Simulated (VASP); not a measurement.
Input of a VASP 6.6.1 run:

Contents of POSCAR:

```
Ni
1.0
    0.0000000000      1.7865802205      1.7865802205
    1.7865802205      0.0000000000      1.7865802205
    1.7865802205      1.7865802205      0.0000000000
Ni
1
Direct
    0.0000000000      0.0000000000      0.0000000000
```

Contents of INCAR.step1:

```
PREC = Accurate
ENCUT = 520
EDIFF = 1E-5
ISMEAR = -1
SIGMA = 0.1
LREAL = False
LASPH = True
NELM = 60
ALGO = Normal
ISIF = 2
LWAVE = True
LCHARG = False
NBANDS = 11
GGA = PE
```

File INCAR.step2:

```
PREC = Accurate
ENCUT = 520
EDIFF = 1E-6
ISMEAR = -1
SIGMA = 0.1
LREAL = False
LASPH = True
NELM = 60
ALGO = Normal
ISIF = 2
LWAVE = False
LCHARG = False
GGA = B3
LHFCALC = True
AEXX = 0.2
AGGAX = 0.72
AGGAC = 0.81
ALDAC = 0.19
PRECFOCK = Normal
NBANDS = 11
ISTART = 1
```

The input KPOINTS:

```
regular mesh
0
Gamma
  8 8 8
```

Potentials or basis: VASP PAW PBE potentials, release 64 (Ni).

Launch:

```sh
$ cat potpaw_PBE.64/Ni/POTCAR > POTCAR
$ cp INCAR.step1 INCAR
$ mpirun -np 1 vasp_std > vasp.out
$ cp INCAR.step2 INCAR
$ mpirun -np 1 vasp_std > vasp.out
```

(1) Predict the pressure.

(2) What does it give for the band gap on the k mesh?

## Answers

(1) -6.2 GPa.

(2) zero (bands 5 and 6 overlap by 2.10 eV).

Caveat: the k points lie up to 0.38 Å⁻¹ apart, too coarse for converged energies and pressures of a metal; the PAW data sets were made with another functional, which shifts forces and pressure a little; the run has no spin polarisation.

Run time: the B3LYP single point behind this took 31 min on one MPI rank of AMD EPYC 7R13 (Zen 3). The host was shared with other jobs, which can slow a run.
